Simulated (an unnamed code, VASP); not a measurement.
# V in VASP and in the unnamed code

```
CELL_PARAMETERS angstrom
0.00000 1.90794 1.90794
1.90794 0.00000 1.90794
1.90794 1.90794 0.00000
ATOMIC_POSITIONS crystal
V 0.00000 0.00000 0.00000
```

Alike in both runs: task single point; functional PBE; k mesh 18 × 18 × 18; occupations gaussian, width 0.05 eV; non-collinear spin, spin-orbit coupling.

```csv
,VASP,unnamed code
version,VASP 6.6.1,unnamed code
potentials or method,"VASP PAW PBE potentials, release 64 (V_sv)","plane waves, PAW"
plane-wave cutoff (eV),520,600
valence electrons in the cell,13,13
```

```tsv
	VASP	unnamed code	unnamed code less VASP
pressure (GPa)	0.2	0.0	-0.22
net moment per atom (μB)	0.00	0.00	0.000
```

With one functional, cell and mesh, what is left measures potentials, basis and numerics. The unnamed code's warnings: seeded moment not kept, stress scf threshold loose.
